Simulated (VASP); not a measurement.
# HBr (Cmc2_1) in VASP: further runs

The runs below take HBr through single point, relaxation of cell and atoms, relaxation of shape and atoms at fixed volume, with PBEsol.

All numbers are computed with VASP 6.6.1; they aren't measurements. Logs are shortened: lines on timing, memory, paths and dates and some standing lists are left out, and cuts for length are marked.

## Step 1: The cell of the first run

Symmetry: Cmc2_1, No. 36, orthorhombic system. Conventional cell: a = 6.359 Å, b = 5.208 Å, c = 5.165 Å, α = 90.00°, β = 90.00°, γ = 90.00°. Within 2.0 Å of H (site symmetry m) lie 1 Br at 1.50 Å. Br (site symmetry m) has 1 H at 1.50 Å within 2.0 Å.

## Step 2: Single point, PBEsol (21.38 Å³/atom)

The input, INCAR:

```
SYSTEM = HBr
ALGO = Normal
EDIFF = 1E-6
ENCUT = 500
GGA = PS
GGA_COMPAT = .False.
ISIF = 2
ISMEAR = 0
LASPH = .True.
LCHARG = .True.
LELF = .True.
LREAL = .False.
LVHAR = .True.
LWAVE = .False.
NBANDS = 16
NELM = 120
PREC = Accurate
SIGMA = 0.02
```

The input, KPOINTS:

```
k-points
0
Gamma
  6 6 4
  0 0 0
```

The input, POSCAR:

```
HBr
1.0
    3.1794149845     -2.6038073853      0.0000000000
    3.1794149845      2.6038073853      0.0000000000
    0.0000000000      0.0000000000      5.1650314770
H Br
2 2
Direct
    0.9602682358      0.0397317642      0.8072052406
    0.0397317642      0.9602682358      0.3072052406
    0.7581097028      0.2418902972      0.0137947594
    0.2418902972      0.7581097028      0.5137947594
```

Potentials or basis: VASP PAW PBE potentials, release 64 (H, Br).

Command:

```sh
$ cat potpaw_PBE.64/H/POTCAR potpaw_PBE.64/Br/POTCAR > POTCAR
$ mpirun -np 1 vasp_std > vasp.out
```

OUTCAR:

```text
SYSTEM = HBr
   EDIFF = 1E-6
   ENCUT = 500
   GGA = PS
   ISIF = 2
   ISMEAR = 0
   LASPH = .True.
   LREAL = .False.
   NELM = 120
   PREC = Accurate

 ion  position               nearest neighbor table
   1  0.960  0.040  0.807-   3 1.50
   2  0.040  0.960  0.307-   4 1.50
   3  0.758  0.242  0.014-   1 1.50
   4  0.242  0.758  0.514-   2 1.50

  LATTYP: Found a base centered orthorhombic cell.
 ALAT       =     5.2076147706
 B/A-ratio  =     1.2210638170
 C/A-ratio  =     0.9918228795

  Lattice vectors:

 A1 = (  -3.1794149845,  -2.6038073853,   0.0000000000)
 A2 = (   3.1794149845,  -2.6038073853,   0.0000000000)
 A3 = (   0.0000000000,   0.0000000000,   5.1650314770)

Analysis of symmetry for initial positions (statically):
=====================================================================
 Subroutine PRICEL returns:
 Original cell was already a primitive cell.

 Routine SETGRP: Setting up the symmetry group for a
 base centered orthorhombic supercell.

 Subroutine GETGRP returns: Found  4 space group operations
 (whereof  2 operations were pure point group operations)
 out of a pool of  8 trial point group operations.

The static configuration has the point symmetry C_1h.
 The point group associated with its full space group is C_2v.

Analysis of symmetry for dynamics (positions and initial velocities):
=====================================================================
 Subroutine PRICEL returns:
 Original cell was already a primitive cell.

 Routine SETGRP: Setting up the symmetry group for a
 base centered orthorhombic supercell.

 Subroutine GETGRP returns: Found  4 space group operations
 (whereof  2 operations were pure point group operations)
 out of a pool of  8 trial point group operations.

The dynamic configuration has the point symmetry C_1h.
 The point group associated with its full space group is C_2v.

 Subroutine INISYM returns: Found  4 space group operations
 (whereof  2 operations are pure point group operations),
 and found     1 'primitive' translations

----------------------------------------------------------------------------------------

                                     Primitive cell

  volume of cell :      85.5183

  direct lattice vectors                    reciprocal lattice vectors
     3.179414985 -2.603807385  0.000000000     0.157261635 -0.192026493  0.000000000
     3.179414985  2.603807385  0.000000000     0.157261635  0.192026493  0.000000000
     0.000000000  0.000000000  5.165031477     0.000000000  0.000000000  0.193609662

  length of vectors
     4.109561113  4.109561113  5.165031477     0.248204343  0.248204343  0.193609662

  position of ions in fractional coordinates (direct lattice)
     0.960268236  0.039731764  0.807205241
     0.039731764  0.960268236  0.307205241
     0.758109703  0.241890297  0.013794759
     0.241890297  0.758109703  0.513794759

  ion indices of the primitive-cell ions
   primitive index   ion index
                 1           1
                 2           2
                 3           3
                 4           4

----------------------------------------------------------------------------------------

 KPOINTS: k-points

Automatic generation of k-mesh.
 Grid dimensions read from file:
 generate k-points for:    6    6    4

 Generating k-lattice:

  Cartesian coordinates                     Fractional coordinates (reciprocal lattice)
     0.026210273 -0.032004415  0.000000000     0.166666667  0.000000000  0.000000000
     0.026210273  0.032004415  0.000000000     0.000000000  0.166666667  0.000000000
     0.000000000  0.000000000  0.048402416     0.000000000  0.000000000  0.250000000

  Length of vectors
     0.041367390  0.041367390  0.048402416

  Shift w.r.t. Gamma in fractional coordinates (k-lattice)
     0.000000000  0.000000000  0.000000000

 Subroutine IBZKPT returns following result:
 ===========================================

 Found     39 irreducible k-points:

 Following reciprocal coordinates:
            Coordinates               Weight
  0.000000  0.000000  0.000000      1.000000
  0.166667 -0.000000  0.000000      4.000000
  0.333333  0.000000  0.000000      4.000000
  0.500000  0.000000  0.000000      2.000000
  0.166667  0.166667  0.000000      2.000000
  0.333333  0.166667  0.000000      4.000000
[... 16 lines left out ...]
  0.333333  0.333333  0.250000      4.000000
  0.500000  0.333333  0.250000      8.000000
 [... further k-points ...]
   k-points           NKPTS =     39   k-points in BZ     NKDIM =     39   number of bands    NBANDS=     16
   number of dos      NEDOS =    301   number of ions     NIONS =      4
   total plane-waves  NPLWV =  36000
   dimension x,y,z NGX =    30 NGY =   30 NGZ =   40
   dimension x,y,z NGXF=    60 NGYF=   60 NGZF=   80
   ions per type =               2   2
   NGX,Y,Z   is equivalent  to a cutoff of  12.14, 12.14, 12.87 a.u.
   NGXF,Y,Z  is equivalent  to a cutoff of  24.27, 24.27, 25.75 a.u.
 SYSTEM =  HBr
   PREC   = accura    normal or accurate (medium, high low for compatibility)
   ISTART =      0    job   : 0-new  1-cont  2-samecut
   ICHARG =      2    charge: 1-file 2-atom 10-const
   ISPIN  =      1    spin polarized calculation?
   LNONCOLLINEAR =      F non collinear calculations
   LSORBIT =      F    spin-orbit coupling
   LASPH  =      T    aspherical Exc in radial PAW
   ENCUT  =  500.0 eV  36.75 Ry    6.06 a.u.   7.49  7.49  9.42*2*pi/ulx,y,z
   NELM   =    120;   NELMIN=  2; NELMDL= -5     # of ELM steps
   EDIFF  = 0.1E-05   stopping-criterion for ELM
   LREAL  =      F    real-space projection
   EDIFFG = 0.1E-04   stopping-criterion for IOM
   NSW    =      0    number of steps for IOM
   IBRION =     -1    ionic relax: 0-MD 1-quasi-New 2-CG
   NFREE  =      0    steps in history (QN), initial steepest desc. (CG)
   ISIF   =      2    stress and relaxation
   ISYM   =      2    0-nonsym 1-usesym 2-fastsym
   POTIM  = 0.5000    time-step for ionic-motion
   TEBEG  =    0.0;   TEEND  =   0.0 temperature during run
   PSTRESS=    0.0 pullay stress
   NELECT =      16.0000    total number of electrons
   NUPDOWN=      -1.0000    fix difference up-down
   EMIN   =  10.00;   EMAX   =-10.00  energy-range for DOS
   EFERMI =   0.00;   METHOD = LEGACY
   ISMEAR =     0;   SIGMA  =   0.02  broadening in eV -4-tet -1-fermi 0-gaus
   EFERMI_NEDOS =   21; number of points for ismear=-14 and -15
   IALGO  =     38    algorithm
   IMIX   =      4    mixing-type and parameters
     AMIX     =   0.40;   BMIX     =  1.00
     AMIX_MAG =   1.60;   BMIX_MAG =  1.00
  volume/ion in A,a.u.               =      21.38       144.28
  Fermi-wavevector in a.u.,A,eV,Ry     =   0.936329  1.769405 11.928391  0.876712
  Thomas-Fermi vector in A             =   2.063327
   LORBIT       =      0    0 simple, 1 ext, 2 COOP (PROOUT), +10 PAW based schemes
   GGA     = PS    functional components
   LHFCALC =     F    Hartree Fock is set to
   AEXX    =    0.0000 exact exchange contribution
   IVDW    =     0    specifies the selected vdW correction
   LEPSILON=     F    determine dielectric tensor
   LRPA    =     F    only Hartree local field effects (RPA)
 non-spin polarized calculation
 Gauss-broadening in eV      SIGMA  =   0.02
  energy-cutoff  :      500.00
  volume of cell :       85.52
 maximum number of plane-waves:      2201
 NGX is ok and might be reduce to    30
   NGX = 15   NGY = 15   NGZ = 19

 number of electron      16.0000005 magnetization

 Free energy of the ion-electron system (eV)
  ---------------------------------------------------
  ext. energy  EPLUGINS =         0.00000000
  ---------------------------------------------------
  free energy    TOTEN  =       -11.27994459 eV

  energy without entropy =      -11.27994459  energy(sigma->0) =      -11.27994459

 E-fermi :  -1.5056     XC(G=0):  -7.6523

 val. band max:       -1.6071559358   @ k =   0.0000   0.0000   0.0000
 cond. band min:       3.0769577080   @ k =   0.0000   0.0000   0.0000
 fundamental gap:      4.6841136438
 Fermi energy:        -1.5056334190

 k-point     1 :       0.0000    0.0000    0.0000
  band No.  band energies     occupation
      1     -15.9236      2.00000
      2     -14.9145      2.00000
      3      -6.5720      2.00000
      4      -5.5393      2.00000
      5      -2.0534      2.00000
      6      -2.0344      2.00000
[... 8 lines left out ...]
     15      10.6841      0.00000
     16      11.7403      0.00000

 k-point     2 :       0.1667   -0.0000    0.0000
  band No.  band energies     occupation
      1     -15.8627      2.00000
      2     -14.9440      2.00000
      3      -6.5112      2.00000
      4      -5.5441      2.00000
      5      -2.3792      2.00000
      6      -2.2384      2.00000
[... 8 lines left out ...]
     15      10.4937      0.00000
     16      10.7638      0.00000

 k-point     3 :       0.3333    0.0000    0.0000
  band No.  band energies     occupation
      1     -15.7186      2.00000
      2     -15.0252      2.00000
      3      -6.3881      2.00000
      4      -5.5355      2.00000
      5      -3.0283      2.00000
      6      -2.6444      2.00000
[... 8 lines left out ...]
     15       9.6175      0.00000
     16      10.0529      0.00000

 k-point     4 :       0.5000    0.0000    0.0000
  band No.  band energies     occupation
      1     -15.6261      2.00000
      2     -15.0863      2.00000
      3      -6.3274      2.00000
      4      -5.5162      2.00000
      5      -3.3198      2.00000
      6      -2.8497      2.00000
[... 8 lines left out ...]
     15       8.9288      0.00000
     16       9.8188      0.00000
[... 324 lines left out ...]
 k-point    22 :      -0.1667    0.1667    0.2500
  band No.  band energies     occupation
      1     -15.6629      2.00000
      2     -15.1276      2.00000
      3      -6.4237      2.00000
      4      -5.6811      2.00000
      5      -2.7501      2.00000
      6      -2.4662      2.00000
[... 8 lines left out ...]
     15      10.5188      0.00000
     16      11.1351      0.00000

 k-point    23 :       0.3333    0.3333    0.2500
  band No.  band energies     occupation
      1     -15.5891      2.00000
      2     -15.0389      2.00000
      3      -6.1929      2.00000
      4      -5.9115      2.00000
      5      -3.3035      2.00000
      6      -2.5972      2.00000
[... 8 lines left out ...]
     15      10.1411      0.00000
     16      10.8160      0.00000

 k-point    24 :       0.5000    0.3333    0.2500
  band No.  band energies     occupation
      1     -15.5257      2.00000
      2     -15.0588      2.00000
      3      -6.2625      2.00000
      4      -5.9127      2.00000
      5      -3.4337      2.00000
      6      -2.8129      2.00000
[... 8 lines left out ...]
     15      10.4846      0.00000
     16      11.7971      0.00000

 [... further k-points ...]

------------------------ aborting loop because EDIFF is reached ----------------------------------------

  FORCE on cell =-STRESS in cart. coord.  units (eV):
  Direction    XX          YY          ZZ          XY          YZ          ZX
  --------------------------------------------------------------------------------------
  -------------------------------------------------------------------------------------
  Total        0.1100867      0.1283432      0.1375284      0.0000000      0.0000000      0.0000000
  in kB        2.0624645      2.4044984      2.5765817      0.0000000      0.0000000      0.0000000
  external PRESSURE =       2.3478482 kB  Pullay stress =       0.0000000 kB

 VOLUME and BASIS-vectors are now :
 -----------------------------------------------------------------------------
  energy-cutoff  :      500.00
  volume of cell :       85.52
      direct lattice vectors                 reciprocal lattice vectors
     3.179414985 -2.603807385  0.000000000     0.157261635 -0.192026493  0.000000000
     3.179414985  2.603807385  0.000000000     0.157261635  0.192026493  0.000000000
     0.000000000  0.000000000  5.165031477     0.000000000  0.000000000  0.193609662

 POSITION                                       TOTAL-FORCE (eV/Angst)
 -----------------------------------------------------------------------------------
      3.17941     -2.39690      4.16924         0.000000     -0.018305     -0.018458
      3.17941      2.39690      1.58672         0.000000      0.018305     -0.018458
      3.17941     -1.34414      0.07125         0.000000      0.017786      0.018458
      3.17941      1.34414      2.65377         0.000000     -0.017786      0.018458
 -----------------------------------------------------------------------------------
    total drift:                               -0.000000     -0.000000     -0.000431

  FREE ENERGIE OF THE ION-ELECTRON SYSTEM (eV)
  ---------------------------------------------------
  free  energy   TOTEN  =       -11.2799445872 eV

  energy  without entropy=      -11.2799445872  energy(sigma->0) =      -11.27994459
```

Run time: 53 s. Hardware: 1 thread of Intel Xeon 8481C, shared host; peak memory 0.2 GiB.

Results:

| Item | Value |
| --- | --- |
| Free energy | -11.2799 eV |
| Pressure | 0.2 GPa |
| Largest force | 0.026 eV/Å |
| Band gap on the k mesh | 4.68 eV |

Forces in eV/Å, atoms in the order of the input:
```
H    0.000 -0.018 -0.018
H    0.000  0.018 -0.018
Br   0.000  0.018  0.018
Br   0.000 -0.018  0.018
```

Caveat: this functional lacks dispersion, which holds the molecules together, so the pressure and a relaxed volume are unreliable; the PAW data sets were made with another functional, which shifts forces and pressure a little. A k mesh can miss the band edges.

(Continued in part 2 of 3.)
